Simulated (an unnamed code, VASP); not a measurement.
**Two plane-wave programs on Ta**

```
Ta
1.0
    -1.58305    1.58305    1.58305
     1.58305   -1.58305    1.58305
     1.58305    1.58305   -1.58305
Ta
1
Direct
  0.00000 0.00000 0.00000
```

Alike in both runs: task single point; functional LDA; k mesh 22 × 22 × 22; occupations fermi-dirac, width 0.1 eV; no spin polarisation.

|  | VASP | unnamed code |
| --- | --- | --- |
| version | VASP 6.6.1 | unnamed code |
| potentials or method | VASP PAW LDA potentials, release 64 (Ta_pv), cutoff 520 eV | plane waves (420 eV) with PAW, scalar-relativistic |
| valence electrons in the cell | 11 | 13 |

|  | VASP | unnamed code | unnamed code less VASP |
| --- | --- | --- | --- |
| pressure (GPa) | 21.9 | 20.7 | -1.21 |

LDA's correlation is that of Perdew and Zunger in VASP and of Perdew and Wang (1992) in the unnamed code. VASP's potentials hold 11 valence electrons a cell and the unnamed code's 13, so a difference there can come from the potentials and not from the codes.

Spin-orbit coupling is off throughout.
